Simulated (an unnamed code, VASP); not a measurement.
**One calculation of B2As, two programs**

INCAR

```
SYSTEM = B2As
ALGO = Normal
DIPOL = 0.5 0.5 0.500
EDIFF = 1E-6
ENCUT = 520
GGA = PE
IDIPOL = 3
ISIF = 2
ISMEAR = 0
LASPH = .TRUE.
LCHARG = .TRUE.
LDIPOL = .TRUE.
LELF = .TRUE.
LREAL = .FALSE.
LVACPOTAV = .TRUE.
LVHAR = .TRUE.
LWAVE = .FALSE.
NBANDS = 12
NELM = 60
PREC = Accurate
SIGMA = 0.05
```

Contents of KPOINTS:

```
k-points
0
G
  8 8 1
  0 0 0
```

POSCAR

```
B2As
1.0
    3.4003508741      0.0000000000      0.0000000000
    0.0000000000      3.4003508741      0.0000000000
    0.0000000000      0.0000000000     17.4044111615
B As
2 1
Direct
    0.5000000000      0.5000000000      0.4309252367
    0.0000000000      0.0000000000      0.5690747633
    0.5000000000      0.0000000000      0.5000000000
```

Input for the unnamed code:

```yaml
crystal:
  lattice:
    - [3.4003508741, 0.0, 0.0]
    - [0.0, 3.4003508741, 0.0]
    - [0.0, 0.0, 17.4044111615]
  atoms:
    - { symbol: B, position: [0.5, 0.5, 0.4309252367] }
    - { symbol: As, position: [0.5, 0.0, 0.5] }
    - { symbol: B, position: [0.0, 0.0, 0.5690747633] }
basis:
  ecutwfc: 420
kpoints:
  mp_grid: { grid: [8, 8, 1] }
hamiltonian:
  xc: pbe
scf:
  occupations: { method: gaussian, width: 0.05 }
  max_iter: 87
output:
  forces: true
  stress: true
  eigenvalues: true
  write_density: true
  write_potential: true
  elf: true
  volumetric_format: npy
efield:
  axis: 3
  dipole_correction: true
  ramp_width: 0.04
```

Alike in both runs: task single point; functional PBE; k mesh 8 × 8 × 1; occupations gaussian, width 0.05 eV; no spin polarisation.

|  | VASP | unnamed code |
| --- | --- | --- |
| version | VASP 6.6.1 | unnamed code |
| potentials or method | VASP PAW PBE potentials, release 64 (B, As) | scalar-relativistic, plane waves, PAW |
| plane-wave cutoff (eV) | 520 | 420 |
| valence electrons in the cell | 11 | 21 |

The unnamed code gave:

```
gap on the k mesh at the Fermi level (eV)  : none
rms of the force components (eV/Å)         : 0.422
work function, face that differs most (eV) : 5.59
```

Task: Estimate VASP's values.

Result: gap on the k mesh at the Fermi level (eV): none; rms of the force components (eV/Å): 0.403; work function, face that differs most (eV): 5.59.

A gap of «none» marks a metal or a gap that the smearing closes. The functional is the same, so the differences come from potentials, cutoffs and numerics. VASP's potentials hold 11 valence electrons a cell and the unnamed code's 21, so a difference there can come from the potentials and not from the codes. The unnamed code's warnings: xc potential rough in thin density.

Time and hardware:

|  | unnamed code | VASP |
| --- | --- | --- |
| wall time | 21 s | not given |
| run on | 1 thread | 1 core |
| processor | Intel Xeon at 2.5 GHz (Skylake/Cascade Lake) | Intel Xeon 6975P-C (Granite Rapids) |
| launch command | `dft run input.yaml --threads 1 --pin off --max-ram 2560MiB --backend cpu --events-out ev --progress --plain --runs-dir out` | `mpirun -np 1 vasp_std > vasp.out` |

Each run was timed once on a host shared with other jobs, which can slow it. A time includes anything else that the run computed. The unnamed code was a development build. These times show the scale of the cost.
